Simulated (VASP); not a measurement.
Set up this calculation in VASP 6.6.1, as the native input.

* Task: single point
* Functional: PBEsol
* Potentials or basis: VASP PAW PBE potentials, release 64 (Co, Si)
* Cutoff: 520 eV
* k mesh: 12 × 12 × 10
* Occupations: gaussian, width 0.15 eV
* Spin: no spin polarisation
* Dipole correction: no
* Further INCAR settings: ALGO = Fast; EDIFF = 1e-07; NBANDS = 41

The structure of Co3Si lies in POSCAR:

```
Co3Si
1.0
    4.8891302239      0.0000000000      0.0000000000
   -2.4445651119      4.2341109763      0.0000000000
    0.0000000000      0.0000000000      3.9040737741
Co Si
6 2
Direct
    0.1664189026      0.3328378052      0.7500000000
    0.6671621948      0.8335810974      0.7500000000
    0.1664189026      0.8335810974      0.7500000000
    0.8335810974      0.6671621948      0.2500000000
    0.3328378052      0.1664189026      0.2500000000
    0.8335810974      0.1664189026      0.2500000000
    0.6666666667      0.3333333333      0.8172374589
    0.3333333333      0.6666666667      0.3172374589
```

This cell differs from its parent crystal: all Si atoms moved +0.263 Å, as atom 7 along Cartesian [0 0 1].

The input as run:

INCAR

```
SYSTEM = Co3Si
  PREC = Accurate
  ENCUT = 520
  EDIFF = 1E-7
  ISMEAR = 0
  SIGMA = 0.15
  LREAL = .FALSE.
  LASPH = .TRUE.
  NELM = 60
  ALGO = Fast
  ISIF = 2
  LWAVE = .FALSE.
  LCHARG = .FALSE.
  GGA = PS
  NBANDS = 41
```

KPOINTS

```
regular mesh
0
G
  12 12 10
  0 0 0
```

Potentials or basis: VASP PAW PBE potentials, release 64 (Co, Si).

Launch:

```console
$ cat potpaw_PBE.64/Co/POTCAR potpaw_PBE.64/Si/POTCAR > POTCAR
$ mpirun -np 1 vasp_std > vasp.out
```

Results of the run:

```
Pressure               : 5.0 GPa
Largest force          : 3.213 eV/Å
Band gap on the k mesh : zero (bands 31 and 32 overlap by 0.57 eV)
```

Caveat: the cell differs from its parent crystal (all Si atoms moved +0.263 Å, as atom 7 along Cartesian [0 0 1]); the stress differs along the axes, from 3 to 9 GPa; the PAW data sets were made with another functional, which shifts forces and pressure a little.

It took 15 min on 1 thread of Intel Xeon 8259CL, with other jobs on the host, peak memory 0.4 GiB.
